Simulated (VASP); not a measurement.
The system is HfSi3O2.

```
Hf Si O
1.0
    -2.59833    2.56370    0.00808
    -2.70954   -2.67698   -0.02633
    -1.29049    0.05321   12.10457
Hf Si O
2 6 4
Direct
  0.21842 0.18144 0.69073
  0.75596 0.80227 0.32669
  0.67943 0.25181 0.50842
  0.27549 0.76553 0.47914
  0.09557 0.62180 0.90474
  0.67320 0.10222 0.87494
  0.84107 0.34825 0.10051
  0.40468 0.86807 0.11308
  0.15790 0.73396 0.76302
  0.65643 0.16272 0.75398
  0.91644 0.35377 0.24751
  0.32540 0.80817 0.23725
```

```yaml
Program: VASP 6.6.1
Task: relaxation of cell and atoms
Functional: PBE
Potentials_or_basis: VASP PAW PBE potentials, release 64 (Hf_pv, Si, O)
Cutoff: 600 eV
k_mesh: 6 × 6 × 2
Occupations: gaussian, width 0.2 eV
Spin: no spin polarisation
```

At the start: pressure 18.7 GPa; volume 14.03 Å³/atom.

Task: Where does the relaxation end?

Result: Over 39 steps the energy falls by 428.7 meV/atom and the volume is 14.19 Å³/atom (+1.2 %); space group P1 (No. 1, to 0.1 Å) before, C2/m (No. 12, to 0.1 Å).

The path:
| step | energy change (eV) | largest force (eV/Å) | pressure (GPa) | volume (Å³) |
| --- | --- | --- | --- | --- |
| 1 | 0.0000 | 11.2489 | 18.73 | 168.33 |
| 2 | -0.0672 | 3.6862 | -16.47 | 210.56 |
| 3 | -1.3648 | 3.0520 | -15.04 | 201.24 |
| 4 | -2.2766 | 2.2944 | -12.92 | 194.34 |
| 5 | -3.3491 | 2.6354 | -4.58 | 181.11 |
| 6 | -3.3497 | 2.6975 | -3.64 | 180.16 |
| 7 | -4.5318 | 1.2290 | -0.88 | 175.09 |
| 8 | -4.6193 | 1.4358 | 1.01 | 173.29 |
| 9 | -4.8928 | 0.6443 | -1.05 | 174.19 |
| 10 | -4.9404 | 0.6851 | -2.07 | 174.74 |
| 11 | -5.0447 | 0.5183 | 1.10 | 170.29 |
| 12 | -5.0447 | 0.5183 | 1.09 | 170.30 |
| 13 | -5.0787 | 0.3315 | -0.40 | 171.43 |
| 14 | -5.0787 | 0.3464 | -0.44 | 171.47 |
| 15 | -5.1017 | 0.1867 | 0.02 | 171.04 |
| 16 | -5.1038 | 0.2766 | 0.22 | 170.87 |
| 17 | -5.1154 | 0.1373 | -0.33 | 171.15 |
| 18 | -5.1155 | 0.1473 | -0.40 | 171.19 |
| 19 | -5.1227 | 0.1430 | 0.24 | 170.35 |
| 20 | -5.1229 | 0.1645 | 0.41 | 170.15 |
| 21 | -5.1286 | 0.1421 | -0.16 | 170.51 |
| 22 | -5.1288 | 0.1524 | -0.28 | 170.59 |
| 23 | -5.1336 | 0.1137 | 0.12 | 170.15 |
| 24 | -5.1338 | 0.1126 | 0.23 | 170.04 |
| 25 | -5.1366 | 0.0702 | -0.16 | 170.44 |
| 26 | -5.1367 | 0.0871 | -0.26 | 170.55 |
| 27 | -5.1388 | 0.1051 | 0.05 | 170.29 |
| 28 | -5.1389 | 0.1311 | 0.13 | 170.22 |
| 29 | -5.1405 | 0.0732 | -0.05 | 170.34 |
| 30 | -5.1407 | 0.0778 | -0.13 | 170.39 |
| 31 | -5.1421 | 0.0490 | 0.10 | 170.16 |
| 32 | -5.1424 | 0.0596 | 0.21 | 170.02 |
| 33 | -5.1434 | 0.0426 | -0.14 | 170.41 |
| 34 | -5.1434 | 0.0436 | -0.15 | 170.42 |
| 35 | -5.1439 | 0.0569 | 0.07 | 170.29 |
| 36 | -5.1439 | 0.0406 | 0.03 | 170.31 |
| 37 | -5.1442 | 0.0268 | -0.01 | 170.34 |
| 38 | -5.1442 | 0.0294 | -0.01 | 170.34 |
| 39 | -5.1444 | 0.0201 | 0.00 | 170.32 |

Final structure:
```
Hf Si O
1.0
    -2.65675    2.60754    0.00009
    -2.65744   -2.60731   -0.00086
    -1.33999   -0.00260   12.29178
Hf Si O
2 6 4
Direct
  0.20193 0.20319 0.68459
  0.79877 0.79705 0.31533
  0.75216 0.24767 0.50003
  0.25225 0.74904 0.49995
  0.14284 0.65109 0.90454
  0.64755 0.14675 0.90437
  0.85417 0.34932 0.09558
  0.35017 0.85457 0.09557
  0.18224 0.68417 0.76046
  0.68272 0.18467 0.76040
  0.81744 0.31623 0.23960
  0.31776 0.81624 0.23959
```

Cost: the PBE cell relaxation behind this (12 atoms in its input) took 69 min on one MPI rank of Intel Xeon 6975P-C (Granite Rapids). Launch command: `mpirun -np 1 vasp_std > vasp.out`. The host was shared with other jobs.
